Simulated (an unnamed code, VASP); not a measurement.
## One calculation of Bi2Se3, two programs

Contents of INCAR:

```
ALGO     = Normal         # electronic algorithm
EDIFF    = 1E-6           # SCF threshold, eV
ENCUT    = 520            # plane-wave cutoff, eV
ISIF     = 2              # what is computed and relaxed
ISMEAR   = -1             # smearing method
LASPH    = T              # aspherical terms in the spheres
LCHARG   = F              # write CHGCAR
LREAL    = F              # projectors in reciprocal space
LWAVE    = F              # write WAVECAR
NBANDS   = 32             # bands
NELM     = 100            # most SCF steps
PREC     = Accurate       # precision mode
SIGMA    = 0.05           # smearing width, eV
```

The input KPOINTS:

```
k-points
0
Gamma
  8 8 8
```

The input POSCAR:

```
Bi2Se3
1.0
    2.0715000000      1.1959810826      9.5453333333
   -2.0715000000      1.1959810826      9.5453333333
    0.0000000000     -2.3919621653      9.5453333333
Bi Se
2 3
Direct
    0.5992000000      0.5992000000      0.5992000000
    0.4008000000      0.4008000000      0.4008000000
    0.7883000000      0.7883000000      0.7883000000
    0.2117000000      0.2117000000      0.2117000000
    0.0000000000      0.0000000000      0.0000000000
```

Contents of input.yaml:

```yaml
crystal:
  lattice:
    - [2.0715, 1.1959810826, 9.5453333333]
    - [-2.0715, 1.1959810826, 9.5453333333]
    - [0.0, -2.3919621653, 9.5453333333]
  atoms:
    - { symbol: Bi, position: [0.5992, 0.5992, 0.5992] }
    - { symbol: Bi, position: [0.4008, 0.4008, 0.4008] }
    - { symbol: Se, position: [0.7883, 0.7883, 0.7883] }
    - { symbol: Se, position: [0.2117, 0.2117, 0.2117] }
    - { symbol: Se, position: [0.0, 0.0, 0.0] }
hamiltonian:
  xc: lda
  pseudopotentials: { kind: paw }
kpoints:
  mp_grid: { grid: [8, 8, 8] }
  band_path:
    path:
      - [[0.0, 0.0, 0.0], [0.5, 0.0, 0.0], [0.5, 0.1771325325, -0.1771325325]]
      - [[0.8228674675, 0.5, 0.1771325325], [0.5, 0.5, 0.5], [0.0, 0.0, 0.0], [0.3385662663, 0.0, -0.3385662663]]
      - [[0.6614337337, 0.3385662663, 0.0], [0.5, 0.5, 0.0], [0.6614337337, 0.6614337337, 0.1771325325], [0.5, 0.5, 0.5]]
      - [[0.5, 0.0, 0.0], [0.8228674675, 0.3385662663, 0.3385662663]]
    npoints: 14
scf:
  occupations: { method: fermi_dirac, width: 0.05 }
  n_extra_bands: 12
output:
  forces: true
  stress: true
  eigenvalues: true
  fatbands: true
```

Alike in both runs: functional LDA; k mesh 8 × 8 × 8; occupations fermi-dirac, width 0.05 eV; no spin polarisation.

|  | VASP | unnamed code |
| --- | --- | --- |
| version | VASP 6.6.1 | unnamed code |
| potentials or method | VASP PAW LDA potentials, release 64 (Bi_d, Se) | unnamed-code PAW |
| plane-wave cutoff (eV) | 520 | 420 |
| valence electrons in the cell | 48 | 78 |
| task | single point | band structure |

```csv
,VASP,unnamed code,unnamed code less VASP
gap on the k mesh at the Fermi level (eV),0.09,0.09,+0.005
least direct gap on the mesh (eV),0.09,0.09,+0.005
pressure (GPa),-1.7,-1.8,-0.16
"traceless stress, the component that is largest in VASP (GPa)",-0.08,-0.08,+0.005
rms of the force components (eV/Å),0.050,0.043,-0.0070
```

LDA's correlation is that of Perdew and Zunger in VASP and of Perdew and Wang (1992) in the unnamed code. Atom by atom the forces differ by 0.013 eV/Å (rms over components). VASP's potentials hold 48 valence electrons a cell and the unnamed code's 78, so a difference there can come from the potentials and not from the codes.

Spin-orbit coupling is off throughout.

How long it took:

- unnamed code: 30 s of wall time on 2 threads of an AMD EPYC 7R13 (Zen 3), started by `dft run input.yaml --threads 2 --pin off --max-ram 5632MiB --backend cpu --events-out ev --progress --plain --runs-dir out`.

Each time is that of a single run on a host shared with other jobs, which can slow it. A time includes anything else that the run computed. The unnamed code was a development build. These times show the scale of the cost.
